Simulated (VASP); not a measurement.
# SiO2 (P-42_1m) in VASP: single point with PBE

Aim: the single point of SiO2 with PBE.

Program: VASP 6.6.1. These are calculated values, not measurements. Logs are shortened: lines on timing, memory, paths and dates and some standing lists are left out, and cuts for length are marked.

### 1 The cell of the first run

The structure is tetragonal, space group P-42_1m (No. 113). The conventional cell has a = 4.230 Å, b = 4.230 Å, c = 2.690 Å, α = 90.00°, β = 90.00°, γ = 90.00°. Within 2.3 Å of Si (site symmetry 2mm) lie 6 O at 1.74 to 1.84 Å. Within 2.4 Å of O (site symmetry m) lie 3 Si at 1.74 to 1.84 Å and 1 O at 2.31 Å.

### 2 Single point, PBE

INCAR reads:

```
SYSTEM = SiO2
  ALGO = Normal
  EDIFF = 1E-6
  ENCUT = 600
  GGA = PE
  GGA_COMPAT = .False.
  ISIF = 2
  ISMEAR = 0
  LASPH = .True.
  LCHARG = .False.
  LREAL = .False.
  LWAVE = .False.
  NBANDS = 25
  NELM = 120
  PREC = Accurate
  SIGMA = 0.01
```

KPOINTS reads:

```
k-points
0
Gamma
  4 4 6
  0 0 0
```

POSCAR reads:

```
SiO2
1.0
    4.2300000000      0.0000000000      0.0000000000
    0.0000000000      4.2300000000      0.0000000000
    0.0000000000      0.0000000000      2.6900000000
Si O
2 4
Direct
    0.0000000000      0.0000000000     -0.0046019571
    0.5000000000      0.5000000000      0.5046019571
    0.3070000000      0.3070000000     -0.0092936803
    0.6930000000      0.6930000000     -0.0092936803
    0.8070000000      0.1930000000      0.5092936803
    0.1930000000      0.8070000000      0.5092936803
```

Potentials or basis: VASP PAW PBE potentials, release 64 (Si, O).

Command:

```bash
$ cat potpaw_PBE.64/Si/POTCAR potpaw_PBE.64/O/POTCAR > POTCAR
$ mpirun -np 1 vasp_std > vasp.out
```

OUTCAR:

```text
SYSTEM = SiO2
   EDIFF = 1E-6
   ENCUT = 600
   GGA = PE
   ISIF = 2
   ISMEAR = 0
   LASPH = .True.
   LREAL = .False.
   NELM = 120
   PREC = Accurate

 ion  position               nearest neighbor table
   1  0.000  0.000  0.995-   5 1.74   6 1.74   5 1.80   6 1.80   3 1.84   4 1.84
   2  0.500  0.500  0.505-   3 1.74   4 1.74   3 1.80   4 1.80   5 1.84   6 1.84
   3  0.307  0.307  0.991-   2 1.74   2 1.80   1 1.84
   4  0.693  0.693  0.991-   2 1.74   2 1.80   1 1.84
   5  0.807  0.193  0.509-   1 1.74   1 1.80   2 1.84
   6  0.193  0.807  0.509-   1 1.74   1 1.80   2 1.84

  LATTYP: Found a simple tetragonal cell.
 ALAT       =     4.2300000000
 C/A-ratio  =     0.6359338061

  Lattice vectors:

 A1 = (   4.2300000000,   0.0000000000,   0.0000000000)
 A2 = (   0.0000000000,   4.2300000000,   0.0000000000)
 A3 = (   0.0000000000,   0.0000000000,   2.6900000000)

Analysis of symmetry for initial positions (statically):
=====================================================================
 Subroutine PRICEL returns:
 Original cell was already a primitive cell.

 Routine SETGRP: Setting up the symmetry group for a
 simple tetragonal supercell.

 Subroutine GETGRP returns: Found  8 space group operations
 (whereof  4 operations were pure point group operations)
 out of a pool of 16 trial point group operations.

The static configuration has the point symmetry C_2v.
 The point group associated with its full space group is D_2d.

Analysis of symmetry for dynamics (positions and initial velocities):
=====================================================================
 Subroutine PRICEL returns:
 Original cell was already a primitive cell.

 Routine SETGRP: Setting up the symmetry group for a
 simple tetragonal supercell.

 Subroutine GETGRP returns: Found  8 space group operations
 (whereof  4 operations were pure point group operations)
 out of a pool of 16 trial point group operations.

The dynamic configuration has the point symmetry C_2v.
 The point group associated with its full space group is D_2d.

 Subroutine INISYM returns: Found  8 space group operations
 (whereof  4 operations are pure point group operations),
 and found     1 'primitive' translations

----------------------------------------------------------------------------------------

                                     Primitive cell

  volume of cell :      48.1319

  direct lattice vectors                    reciprocal lattice vectors
     4.230000000  0.000000000  0.000000000     0.236406619  0.000000000  0.000000000
     0.000000000  4.230000000  0.000000000     0.000000000  0.236406619  0.000000000
     0.000000000  0.000000000  2.690000000     0.000000000  0.000000000  0.371747212

  length of vectors
     4.230000000  4.230000000  2.690000000     0.236406619  0.236406619  0.371747212

  position of ions in fractional coordinates (direct lattice)
     0.000000000  0.000000000  0.995398043
     0.500000000  0.500000000  0.504601957
     0.307000000  0.307000000  0.990706320
     0.693000000  0.693000000  0.990706320
     0.807000000  0.193000000  0.509293680
     0.193000000  0.807000000  0.509293680

  ion indices of the primitive-cell ions
   primitive index   ion index
                 1           1
                 2           2
                 3           3
                 4           4
                 5           5
                 6           6

----------------------------------------------------------------------------------------

 KPOINTS: k-points

Automatic generation of k-mesh.
 Grid dimensions read from file:
 generate k-points for:    4    4    6

 Generating k-lattice:

  Cartesian coordinates                     Fractional coordinates (reciprocal lattice)
     0.059101655  0.000000000  0.000000000     0.250000000  0.000000000  0.000000000
     0.000000000  0.059101655  0.000000000     0.000000000  0.250000000  0.000000000
     0.000000000  0.000000000  0.061957869     0.000000000  0.000000000  0.166666667

  Length of vectors
     0.059101655  0.059101655  0.061957869

  Shift w.r.t. Gamma in fractional coordinates (k-lattice)
     0.000000000  0.000000000  0.000000000

 Subroutine IBZKPT returns following result:
 ===========================================

 Found     24 irreducible k-points:

 Following reciprocal coordinates:
            Coordinates               Weight
  0.000000  0.000000  0.000000      1.000000
  0.250000  0.000000  0.000000      4.000000
  0.500000  0.000000  0.000000      2.000000
  0.250000  0.250000  0.000000      4.000000
  0.500000  0.250000  0.000000      4.000000
  0.500000  0.500000  0.000000      1.000000
[... 16 lines left out ...]
  0.500000  0.250000  0.500000      4.000000
  0.500000  0.500000  0.500000      1.000000
   k-points           NKPTS =     24   k-points in BZ     NKDIM =     24   number of bands    NBANDS=     25
   number of dos      NEDOS =    301   number of ions     NIONS =      6
   total plane-waves  NPLWV =  31104
   dimension x,y,z NGX =    36 NGY =   36 NGZ =   24
   dimension x,y,z NGXF=    72 NGYF=   72 NGZF=   48
   ions per type =               2   4
   NGX,Y,Z   is equivalent  to a cutoff of  14.15, 14.15, 14.83 a.u.
   NGXF,Y,Z  is equivalent  to a cutoff of  28.30, 28.30, 29.66 a.u.
 SYSTEM =  SiO2
   PREC   = accura    normal or accurate (medium, high low for compatibility)
   ISTART =      0    job   : 0-new  1-cont  2-samecut
   ICHARG =      2    charge: 1-file 2-atom 10-const
   ISPIN  =      1    spin polarized calculation?
   LNONCOLLINEAR =      F non collinear calculations
   LSORBIT =      F    spin-orbit coupling
   LASPH  =      T    aspherical Exc in radial PAW
   ENCUT  =  600.0 eV  44.10 Ry    6.64 a.u.   8.45  8.45  5.37*2*pi/ulx,y,z
   NELM   =    120;   NELMIN=  2; NELMDL= -5     # of ELM steps
   EDIFF  = 0.1E-05   stopping-criterion for ELM
   LREAL  =      F    real-space projection
   EDIFFG = 0.1E-04   stopping-criterion for IOM
   NSW    =      0    number of steps for IOM
   IBRION =     -1    ionic relax: 0-MD 1-quasi-New 2-CG
   NFREE  =      0    steps in history (QN), initial steepest desc. (CG)
   ISIF   =      2    stress and relaxation
   ISYM   =      2    0-nonsym 1-usesym 2-fastsym
   POTIM  = 0.5000    time-step for ionic-motion
   TEBEG  =    0.0;   TEEND  =   0.0 temperature during run
   PSTRESS=    0.0 pullay stress
   NELECT =      32.0000    total number of electrons
   NUPDOWN=      -1.0000    fix difference up-down
   EMIN   =  10.00;   EMAX   =-10.00  energy-range for DOS
   EFERMI =   0.00;   METHOD = LEGACY
   ISMEAR =     0;   SIGMA  =   0.01  broadening in eV -4-tet -1-fermi 0-gaus
   EFERMI_NEDOS =   21; number of points for ismear=-14 and -15
   IALGO  =     38    algorithm
   IMIX   =      4    mixing-type and parameters
     AMIX     =   0.40;   BMIX     =  1.00
     AMIX_MAG =   1.60;   BMIX_MAG =  1.00
  volume/ion in A,a.u.               =       8.02        54.14
  Fermi-wavevector in a.u.,A,eV,Ry     =   1.428830  2.700097 27.777035  2.041554
  Thomas-Fermi vector in A             =   2.548849
   LORBIT       =      0    0 simple, 1 ext, 2 COOP (PROOUT), +10 PAW based schemes
   GGA     = PE    functional components
   LHFCALC =     F    Hartree Fock is set to
   AEXX    =    0.0000 exact exchange contribution
   IVDW    =     0    specifies the selected vdW correction
   LEPSILON=     F    determine dielectric tensor
   LRPA    =     F    only Hartree local field effects (RPA)
 non-spin polarized calculation
 Gauss-broadening in eV      SIGMA  =   0.01
  energy-cutoff  :      600.00
  volume of cell :       48.13
 maximum number of plane-waves:      1634
 NGX is ok and might be reduce to    36

 number of electron      32.0000022 magnetization

 Free energy of the ion-electron system (eV)
  ---------------------------------------------------
  ext. energy  EPLUGINS =         0.00000000
  ---------------------------------------------------
  free energy    TOTEN  =       -46.28214866 eV

  energy without entropy =      -46.28214866  energy(sigma->0) =      -46.28214866

 E-fermi :   7.8701     XC(G=0): -12.0947

 val. band max:        7.7737085057   @ k =   0.0000   0.0000   0.0000
 cond. band min:      12.8323462047   @ k =   0.0000   0.0000   0.0000
 fundamental gap:      5.0586376990
 Fermi energy:         7.8700782045

 k-point     1 :       0.0000    0.0000    0.0000
  band No.  band energies     occupation
      1     -14.4735      2.00000
      2     -10.9955      2.00000
      3     -10.9955      2.00000
      4     -10.8349      2.00000
      5      -2.8519      2.00000
      6       1.5191      2.00000
[... 17 lines left out ...]
     24      21.4961      0.00000
     25      23.2319      0.00000

 k-point     2 :       0.2500    0.0000    0.0000
  band No.  band energies     occupation
      1     -14.1632      2.00000
      2     -12.0644      2.00000
      3     -10.8469      2.00000
      4     -10.3855      2.00000
      5      -2.4278      2.00000
      6       0.2301      2.00000
[... 17 lines left out ...]
     24      20.9053      0.00000
     25      22.8533      0.00000

 k-point     3 :       0.5000    0.0000    0.0000
  band No.  band energies     occupation
      1     -13.2906      2.00000
      2     -13.2906      2.00000
      3     -10.5192      2.00000
      4     -10.5192      2.00000
      5      -1.3249      2.00000
      6      -1.3249      2.00000
[... 552 lines left out ...]
 k-point    23 :       0.5000    0.2500    0.5000
  band No.  band energies     occupation
      1     -11.6290      2.00000
      2     -11.6290      2.00000
      3     -10.4500      2.00000
      4     -10.4500      2.00000
      5      -2.2771      2.00000
      6      -2.2771      2.00000
[... 17 lines left out ...]
     24      21.2687      0.00000
     25      22.8674      0.00000

 k-point    24 :       0.5000    0.5000    0.5000
  band No.  band energies     occupation
      1     -11.5924      2.00000
      2     -11.5924      2.00000
      3     -10.4276      2.00000
      4     -10.4276      2.00000
      5      -2.7518      2.00000
      6      -2.7518      2.00000
[... 17 lines left out ...]
     24      21.7125      0.00000
     25      23.0238      0.00000

------------------------ aborting loop because EDIFF is reached ----------------------------------------

  FORCE on cell =-STRESS in cart. coord.  units (eV):
  Direction    XX          YY          ZZ          XY          YZ          ZX
  --------------------------------------------------------------------------------------
  -------------------------------------------------------------------------------------
  Total        0.3063356      0.3063356      0.3471495      0.0000000      0.0000000      0.0000000
  in kB       10.1970629     10.1970629     11.5556440      0.0000000      0.0000000      0.0000000
  external PRESSURE =      10.6499233 kB  Pullay stress =       0.0000000 kB

 VOLUME and BASIS-vectors are now :
 -----------------------------------------------------------------------------
  energy-cutoff  :      600.00
  volume of cell :       48.13
      direct lattice vectors                 reciprocal lattice vectors
     4.230000000  0.000000000  0.000000000     0.236406619  0.000000000  0.000000000
     0.000000000  4.230000000  0.000000000     0.000000000  0.236406619  0.000000000
     0.000000000  0.000000000  2.690000000     0.000000000  0.000000000  0.371747212

 POSITION                                       TOTAL-FORCE (eV/Angst)
 -----------------------------------------------------------------------------------
      0.00000      0.00000      2.67762        -0.000000      0.000000      0.692078
      2.11500      2.11500      1.35738        -0.000000      0.000000     -0.692078
      1.29861      1.29861      2.66500        -0.066904     -0.066904      0.783516
      2.93139      2.93139      2.66500         0.066904      0.066904      0.783516
      3.41361      0.81639      1.37000        -0.066904      0.066904     -0.783516
      0.81639      3.41361      1.37000         0.066904     -0.066904     -0.783516
 -----------------------------------------------------------------------------------
    total drift:                                0.000000      0.000000      0.000000

  FREE ENERGIE OF THE ION-ELECTRON SYSTEM (eV)
  ---------------------------------------------------
  free  energy   TOTEN  =       -46.2821486642 eV

  energy  without entropy=      -46.2821486642  energy(sigma->0) =      -46.28214866
```

It took 57 s on 1 thread of Intel Xeon (Emerald Rapids), shared host; peak memory 0.18 GiB.

What came out:

```
Free energy            : -46.2821 eV
Pressure               : 1.1 GPa
Largest force          : 0.789 eV/Å
Band gap on the k mesh : 5.06 eV
```

Forces in eV/Å, atoms in the order of the input:
```
Si   0.000  0.000  0.692
Si   0.000  0.000 -0.692
O   -0.067 -0.067  0.784
O    0.067  0.067  0.784
O   -0.067  0.067 -0.784
O    0.067 -0.067 -0.784
```

Stress tensor (GPa, compression positive):
```
1.02 0.00 0.00
0.00 1.02 0.00
0.00 0.00 1.16
```

Levels at points of the mesh, in eV from the valence-band top:
```
           k point  band 14  band 15  band 16  band 17  band 18  band 19
(0.00, 0.00, 0.00)    -0.85    -0.85     0.00     5.06     6.57     8.30
(0.50, 0.00, 0.00)    -2.62    -1.05    -1.05     7.29     7.29     8.89
(0.50, 0.50, 0.00)    -2.51    -2.18    -2.18     7.00     7.00     9.78
(0.00, 0.00, 0.50)    -2.70    -2.56    -2.56     8.50     8.79    12.19
(0.50, 0.00, 0.50)    -2.23    -1.67    -1.67     8.44     8.44     9.48
(0.50, 0.50, 0.50)    -1.73    -1.48    -1.48     6.84     6.84    10.68
```
